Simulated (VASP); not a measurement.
# CuSi16 (a cell with a defect) in VASP: relaxation of the atoms with PBE

Aim: the relaxation of the atoms of CuSi16 (a cell with a defect) with PBE.

Everything below comes from runs of VASP 6.6.1. Logs are shortened: lines on timing, memory, paths and dates and some standing lists are left out, and cuts for length are marked.

## Step 1: The cell of the first run

The cell holds a defect, 17 atoms: a = 7.679 Å, b = 7.679 Å, c = 7.679 Å, α = 60.00°, β = 60.00°, γ = 60.00°.

## Step 2: Relaxation of the atoms, PBE

INCAR reads:

```
SYSTEM = CuSi16
  ALGO = Normal
  EDIFF = 1E-6
  EDIFFG = -0.03
  ENCUT = 520
  GGA = PE
  IBRION = 2
  ISIF = 2
  ISMEAR = 0
  LASPH = .TRUE.
  LCHARG = .FALSE.
  LREAL = Auto
  LWAVE = .FALSE.
  NELECT = 74.0
  NELM = 100
  NSW = 80
  PREC = Accurate
  SIGMA = 0.05
```

KPOINTS reads:

```
k-points
0
G
  2 2 2
  0 0 0
```

POSCAR reads:

```
CuSi16
1.0
    0.0000000000      5.4300000000      5.4300000000
    5.4300000000      0.0000000000      5.4300000000
    5.4300000000      5.4300000000      0.0000000000
Si Cu
16 1
Direct
    0.0000000000      0.0000000000      0.0000000000
    0.1250000000      0.1250000000      0.1250000000
    0.0000000000      0.0000000000      0.5000000000
    0.1250000000      0.1250000000      0.6250000000
    0.0000000000      0.5000000000      0.0000000000
    0.1250000000      0.6250000000      0.1250000000
    0.0000000000      0.5000000000      0.5000000000
    0.1250000000      0.6250000000      0.6250000000
    0.5000000000      0.0000000000      0.0000000000
    0.6250000000      0.1250000000      0.1250000000
    0.5000000000      0.0000000000      0.5000000000
    0.6250000000      0.1250000000      0.6250000000
    0.5000000000      0.5000000000      0.0000000000
    0.6250000000      0.6250000000      0.1250000000
    0.5000000000      0.5000000000      0.5000000000
    0.6250000000      0.6250000000      0.6250000000
    0.7552523000      0.2438389000      0.2583587000
```

Potentials or basis: VASP PAW PBE potentials, release 64 (Si, Cu).

Run with:

```sh
$ cat potpaw_PBE.64/Si/POTCAR potpaw_PBE.64/Cu/POTCAR > POTCAR
$ mpirun -np 1 vasp_std > vasp.out
```

OUTCAR:

```text
SYSTEM = CuSi16
   EDIFF = 1E-6
   EDIFFG = -0.03
   ENCUT = 520
   GGA = PE
   IBRION = 2
   ISIF = 2
   ISMEAR = 0
   LASPH = .TRUE.
   LREAL = Auto
   NELECT = 74.0
   NELM = 100
   NSW = 80
   PREC = Accurate

 ion  position               nearest neighbor table
   1  0.000  0.000  0.000-   2 2.35   4 2.35   6 2.35  10 2.35  17 2.73
   2  0.125  0.125  0.125-  17 2.32   3 2.35   5 2.35   9 2.35   1 2.35
   3  0.000  0.000  0.500-   2 2.35   4 2.35   8 2.35  12 2.35  17 2.64
   4  0.125  0.125  0.625-   1 2.35   3 2.35   7 2.35  11 2.35
   5  0.000  0.500  0.000-   2 2.35   6 2.35   8 2.35  14 2.35  17 2.72
   6  0.125  0.625  0.125-   1 2.35   5 2.35   7 2.35  13 2.35
   7  0.000  0.500  0.500-   4 2.35   6 2.35   8 2.35  16 2.35
   8  0.125  0.625  0.625-   3 2.35   5 2.35   7 2.35  15 2.35
   9  0.500  0.000  0.000-   2 2.35  10 2.35  12 2.35  14 2.35
  10  0.625  0.125  0.125-   1 2.35   9 2.35  11 2.35  13 2.35  17 2.40
  11  0.500  0.000  0.500-   4 2.35  10 2.35  12 2.35  16 2.35  17 2.71
  12  0.625  0.125  0.625-  17 2.30   9 2.35  11 2.35  15 2.35   3 2.35
  13  0.500  0.500  0.000-   6 2.35  10 2.35  14 2.35  16 2.35  17 2.79
  14  0.625  0.625  0.125-   5 2.35   9 2.35  13 2.35  15 2.35  17 2.39
  15  0.500  0.500  0.500-   8 2.35  12 2.35  14 2.35  16 2.35  17 2.70
  16  0.625  0.625  0.625-   7 2.35  11 2.35  13 2.35  15 2.35
  17  0.755  0.244  0.258-  12 2.30   2 2.32  14 2.39  10 2.40   3 2.64  15 2.70  11 2.71   5 2.72
                             1 2.73  13 2.79

  LATTYP: Found a face centered cubic cell.
 ALAT       =    10.8600000000

  Lattice vectors:

 A1 = (   0.0000000000,   5.4300000000,   5.4300000000)
 A2 = (   5.4300000000,   0.0000000000,   5.4300000000)
 A3 = (   5.4300000000,   5.4300000000,   0.0000000000)

Analysis of symmetry for initial positions (statically):
=====================================================================
 Subroutine PRICEL returns:
 Original cell was already a primitive cell.

 Routine SETGRP: Setting up the symmetry group for a
 face centered cubic supercell.

 Subroutine GETGRP returns: Found  1 space group operations
 (whereof  1 operations were pure point group operations)
 out of a pool of 48 trial point group operations.

The static configuration has the point symmetry C_1 .

Analysis of symmetry for dynamics (positions and initial velocities):
=====================================================================
 Subroutine PRICEL returns:
 Original cell was already a primitive cell.

 Routine SETGRP: Setting up the symmetry group for a
 face centered cubic supercell.

 Subroutine GETGRP returns: Found  1 space group operations
 (whereof  1 operations were pure point group operations)
 out of a pool of 48 trial point group operations.

The dynamic configuration has the point symmetry C_1 .

 Subroutine INISYM returns: Found  1 space group operations
 (whereof  1 operations are pure point group operations),
 and found     1 'primitive' translations

----------------------------------------------------------------------------------------

                                     Primitive cell

  volume of cell :     320.2060

  direct lattice vectors                    reciprocal lattice vectors
     0.000000000  5.430000000  5.430000000    -0.092081031  0.092081031  0.092081031
     5.430000000  0.000000000  5.430000000     0.092081031 -0.092081031  0.092081031
     5.430000000  5.430000000  0.000000000     0.092081031  0.092081031 -0.092081031

  length of vectors
     7.679179644  7.679179644  7.679179644     0.159489025  0.159489025  0.159489025

  position of ions in fractional coordinates (direct lattice)
     0.000000000  0.000000000  0.000000000
     0.125000000  0.125000000  0.125000000
     0.000000000  0.000000000  0.500000000
     0.125000000  0.125000000  0.625000000
     0.000000000  0.500000000  0.000000000
     0.125000000  0.625000000  0.125000000
[... 9 lines left out ...]
     0.625000000  0.625000000  0.625000000
     0.755252300  0.243838900  0.258358700

  ion indices of the primitive-cell ions
   primitive index   ion index
                 1           1
                 2           2
                 3           3
                 4           4
                 5           5
                 6           6
[... 9 lines left out ...]
                16          16
                17          17

----------------------------------------------------------------------------------------

 KPOINTS: k-points

Automatic generation of k-mesh.
 Grid dimensions read from file:
 generate k-points for:    2    2    2

 Generating k-lattice:

  Cartesian coordinates                     Fractional coordinates (reciprocal lattice)
    -0.046040516  0.046040516  0.046040516     0.500000000  0.000000000  0.000000000
     0.046040516 -0.046040516  0.046040516     0.000000000  0.500000000  0.000000000
     0.046040516  0.046040516 -0.046040516     0.000000000  0.000000000  0.500000000

  Length of vectors
     0.079744512  0.079744512  0.079744512

  Shift w.r.t. Gamma in fractional coordinates (k-lattice)
     0.000000000  0.000000000  0.000000000

 Subroutine IBZKPT returns following result:
 ===========================================

 Found      8 irreducible k-points:

 Following reciprocal coordinates:
            Coordinates               Weight
  0.000000  0.000000  0.000000      1.000000
  0.500000  0.000000  0.000000      1.000000
  0.000000  0.500000  0.000000      1.000000
  0.000000  0.000000  0.500000      1.000000
  0.500000  0.500000  0.500000      1.000000
  0.500000  0.500000  0.000000      1.000000
  0.000000  0.500000  0.500000      1.000000
  0.500000  0.000000  0.500000      1.000000
   k-points           NKPTS =      8   k-points in BZ     NKDIM =      8   number of bands    NBANDS=     46
   number of dos      NEDOS =    301   number of ions     NIONS =     17
   total plane-waves  NPLWV = 216000
   dimension x,y,z NGX =    60 NGY =   60 NGZ =   60
   dimension x,y,z NGXF=   120 NGYF=  120 NGZF=  120
   ions per type =              16   1
   NGX,Y,Z   is equivalent  to a cutoff of  12.99, 12.99, 12.99 a.u.
   NGXF,Y,Z  is equivalent  to a cutoff of  25.98, 25.98, 25.98 a.u.
 SYSTEM =  CuSi16
   PREC   = accura    normal or accurate (medium, high low for compatibility)
   ISTART =      0    job   : 0-new  1-cont  2-samecut
   ICHARG =      2    charge: 1-file 2-atom 10-const
   ISPIN  =      1    spin polarized calculation?
   LNONCOLLINEAR =      F non collinear calculations
   LSORBIT =      F    spin-orbit coupling
   LASPH  =      T    aspherical Exc in radial PAW
   ENCUT  =  520.0 eV  38.22 Ry    6.18 a.u.  14.28 14.28 14.28*2*pi/ulx,y,z
   NELM   =    100;   NELMIN=  2; NELMDL= -5     # of ELM steps
   EDIFF  = 0.1E-05   stopping-criterion for ELM
   LREAL  =      T    real-space projection
   EDIFFG = -.3E-01   stopping-criterion for IOM
   NSW    =     80    number of steps for IOM
   IBRION =      2    ionic relax: 0-MD 1-quasi-New 2-CG
   NFREE  =      1    steps in history (QN), initial steepest desc. (CG)
   ISIF   =      2    stress and relaxation
   ISYM   =      2    0-nonsym 1-usesym 2-fastsym
   POTIM  = 0.5000    time-step for ionic-motion
   TEBEG  =    0.0;   TEEND  =   0.0 temperature during run
   PSTRESS=    0.0 pullay stress
   NELECT =      74.0000    total number of electrons
   NUPDOWN=      -1.0000    fix difference up-down
   EMIN   =  10.00;   EMAX   =-10.00  energy-range for DOS
   EFERMI =   0.00;   METHOD = LEGACY
   ISMEAR =     0;   SIGMA  =   0.05  broadening in eV -4-tet -1-fermi 0-gaus
   EFERMI_NEDOS =   21; number of points for ismear=-14 and -15
   IALGO  =     38    algorithm
   IMIX   =      4    mixing-type and parameters
     AMIX     =   0.40;   BMIX     =  1.00
     AMIX_MAG =   1.60;   BMIX_MAG =  1.00
  volume/ion in A,a.u.               =      18.84       127.11
  Fermi-wavevector in a.u.,A,eV,Ry     =   1.004636  1.898488 13.732283  1.009294
  Thomas-Fermi vector in A             =   2.137265
   LORBIT       =      0    0 simple, 1 ext, 2 COOP (PROOUT), +10 PAW based schemes
   GGA     = PE    functional components
   LHFCALC =     F    Hartree Fock is set to
   AEXX    =    0.0000 exact exchange contribution
   IVDW    =     0    specifies the selected vdW correction
   LEPSILON=     F    determine dielectric tensor
   LRPA    =     F    only Hartree local field effects (RPA)
 conjugate gradient relaxation of ions
 non-spin polarized calculation
 Gauss-broadening in eV      SIGMA  =   0.05
  energy-cutoff  :      520.00
  volume of cell :      320.21
 maximum number of plane-waves:      8646
 NGX is ok and might be reduce to    60

--------------------------------------- Ionic step        1  -------------------------------------------

 number of electron      74.0000005 magnetization

 Free energy of the ion-electron system (eV)
  ---------------------------------------------------
  ext. energy  EPLUGINS =         0.00000000
  ---------------------------------------------------
  free energy    TOTEN  =       -94.07734953 eV

  energy without entropy =      -94.06808915  energy(sigma->0) =      -94.07271934

------------------------ aborting loop because EDIFF is reached ----------------------------------------

  FORCE on cell =-STRESS in cart. coord.  units (eV):
  Direction    XX          YY          ZZ          XY          YZ          ZX
  --------------------------------------------------------------------------------------
  -------------------------------------------------------------------------------------
  Total       -0.6521754     -0.6544590     -0.6522090      0.0515827     -0.0969011     -0.5615302
  in kB       -3.2632135     -3.2746399     -3.2633820      0.2580983     -0.4848526     -2.8096631
  external PRESSURE =      -3.2670785 kB  Pullay stress =       0.0000000 kB
[... 134 lines left out ...]
  FREE ENERGIE OF THE ION-ELECTRON SYSTEM (eV)
  ---------------------------------------------------
  free  energy   TOTEN  =       -94.1843782458 eV

  energy  without entropy=      -94.1755171007  energy(sigma->0) =      -94.17994767

[... ionic steps 4 to 44 ...]

--------------------------------------- Ionic step       45  -------------------------------------------

 number of electron      74.0000001 magnetization

------------------------ aborting loop because EDIFF is reached ----------------------------------------

  FORCE on cell =-STRESS in cart. coord.  units (eV):
  Direction    XX          YY          ZZ          XY          YZ          ZX
  --------------------------------------------------------------------------------------
  -------------------------------------------------------------------------------------
  Total       -1.9103146     -1.6623175     -1.9719209     -0.0145026     -0.0610195     -0.2563734
  in kB       -9.5584176     -8.3175436     -9.8666695     -0.0725650     -0.3053162     -1.2827856
  external PRESSURE =      -9.2475435 kB  Pullay stress =       0.0000000 kB
[... 87 lines left out ...]
  energy  without entropy=      -94.2180469558  energy(sigma->0) =      -94.21804724

--------------------------------------- Ionic step       47  -------------------------------------------

 number of electron      74.0000002 magnetization

 Free energy of the ion-electron system (eV)
  ---------------------------------------------------
  ext. energy  EPLUGINS =         0.00000000
  ---------------------------------------------------
  free energy    TOTEN  =       -94.21836809 eV

  energy without entropy =      -94.21836767  energy(sigma->0) =      -94.21836788

 E-fermi :   6.3760     XC(G=0):  -9.6076

 val. band max:        6.2199636706   @ k =   0.0000   0.0000   0.0000
 cond. band min:       6.5319946195   @ k =   0.0000   0.0000   0.0000
 fundamental gap:      0.3120309488
 Fermi energy:         6.3760016222

 k-point     1 :       0.0000    0.0000    0.0000
  band No.  band energies     occupation
      1      -5.8956      2.00000
      2      -3.5470      2.00000
      3      -3.5064      2.00000
      4      -3.4760      2.00000
      5      -3.4723      2.00000
      6      -2.0457      2.00000
[... 425 lines left out ...]
  FREE ENERGIE OF THE ION-ELECTRON SYSTEM (eV)
  ---------------------------------------------------
  free  energy   TOTEN  =       -94.2183680893 eV

  energy  without entropy=      -94.2183676710  energy(sigma->0) =      -94.21836788

 reached required accuracy - stopping structural energy minimisation
```

It took 2.4 h on 1 thread of Oxide Virtual Turin-like, shared host; peak memory 0.53 GiB.

What came out:

```yaml
Free_energy: -94.2184 eV
Energy_gained_by_relaxing: 8.3 meV/atom
Ionic_steps: 47
Largest_force_after_relaxing: 0.027 eV/Å
```

Forces on the atoms (eV/Å):
```
Si  -0.003  0.002 -0.001
Si   0.015 -0.012 -0.014
Si  -0.004  0.005 -0.006
Si   0.001 -0.008  0.002
Si  -0.001  0.002  0.001
Si   0.004 -0.005  0.001
Si   0.004 -0.004 -0.009
Si   0.004 -0.014  0.005
Si   0.002  0.002 -0.004
Si  -0.020 -0.005 -0.018
Si  -0.017  0.007 -0.004
Si   0.008  0.020 -0.007
Si  -0.010  0.004  0.010
Si   0.014  0.001  0.016
Si   0.006  0.008  0.011
Si  -0.009  0.011  0.017
Cu   0.008 -0.013 -0.002
```

The path:
```
step  energy change (eV)  largest force (eV/Å)  pressure (GPa)
   1              0.0000                1.0948           -0.33
   3             -0.1070                0.1977           -0.73
   5             -0.1110                0.0804           -0.75
   7             -0.1123                0.0600           -0.73
   9             -0.1132                0.0426           -0.73
  11             -0.1137                0.0558           -0.75
  13             -0.1140                0.0551           -0.73
  15             -0.1155                0.0765           -0.75
  17             -0.1177                0.1923           -0.77
  19             -0.1184                0.1478           -0.76
  21             -0.1206                0.1503           -0.79
  23             -0.1194                0.2028           -0.84
  25             -0.1245                0.1252           -0.80
  27             -0.1278                0.0809           -0.83
  29             -0.1301                0.0705           -0.85
  31             -0.1305                0.0918           -0.86
  33             -0.1334                0.0670           -0.86
  35             -0.1338                0.0696           -0.84
  37             -0.1355                0.0874           -0.87
  39             -0.1370                0.0823           -0.87
  41             -0.1388                0.0447           -0.90
  43             -0.1395                0.0594           -0.91
  45             -0.1403                0.0623           -0.92
  47             -0.1410                0.0273           -0.91
```

Final structure:
```
CELL_PARAMETERS angstrom
0.00000 5.43000 5.43000
5.43000 0.00000 5.43000
5.43000 5.43000 0.00000
ATOMIC_POSITIONS crystal
Si 0.00672 0.00305 0.98728
Si 0.12885 0.12624 0.11819
Si 0.99519 0.99847 0.50713
Si 0.12641 0.13380 0.61276
Si 0.00596 0.50277 0.98722
Si 0.12491 0.63002 0.11403
Si 0.99988 0.50570 0.48756
Si 0.12607 0.62618 0.61270
Si 0.49685 0.98700 0.03122
Si 0.63023 0.13325 0.12034
Si 0.49882 0.00263 0.50677
Si 0.61394 0.11298 0.65996
Si 0.49758 0.50812 0.98661
Si 0.62916 0.61843 0.11961
Si 0.49843 0.49208 0.50647
Si 0.62755 0.62995 0.61207
Cu 0.74871 0.23317 0.28846
```

Levels at points of the mesh, in eV from the Fermi level:
| k point | band 35 | band 36 | band 37 | band 38 | band 39 | band 40 |
| --- | --- | --- | --- | --- | --- | --- |
| (0.00, 0.00, 0.00) | -0.63 | -0.19 | -0.16 | 0.16 | 0.61 | 0.62 |
| (0.50, 0.00, 0.00) | -0.83 | -0.75 | -0.71 | 0.58 | 1.13 | 1.31 |
| (0.00, 0.50, 0.00) | -0.84 | -0.75 | -0.64 | 0.58 | 1.09 | 1.30 |
| (0.00, 0.00, 0.50) | -0.90 | -0.73 | -0.71 | 0.44 | 1.25 | 1.35 |
| (0.50, 0.50, 0.50) | -0.84 | -0.75 | -0.63 | 0.58 | 1.08 | 1.30 |
| (0.50, 0.50, 0.00) | -1.44 | -1.40 | -0.96 | 0.68 | 1.07 | 2.04 |
| (0.00, 0.50, 0.50) | -1.44 | -1.40 | -0.95 | 0.68 | 1.07 | 2.04 |
| (0.50, 0.00, 0.50) | -1.41 | -1.41 | -0.93 | 0.67 | 1.08 | 2.03 |

Caveat: the k points lie up to 0.50 Å⁻¹ apart; the cell carries a net charge on a neutralising background, which shifts energy and pressure; the cell is charged against a uniform background, so pressure and absolute levels hang on convention.
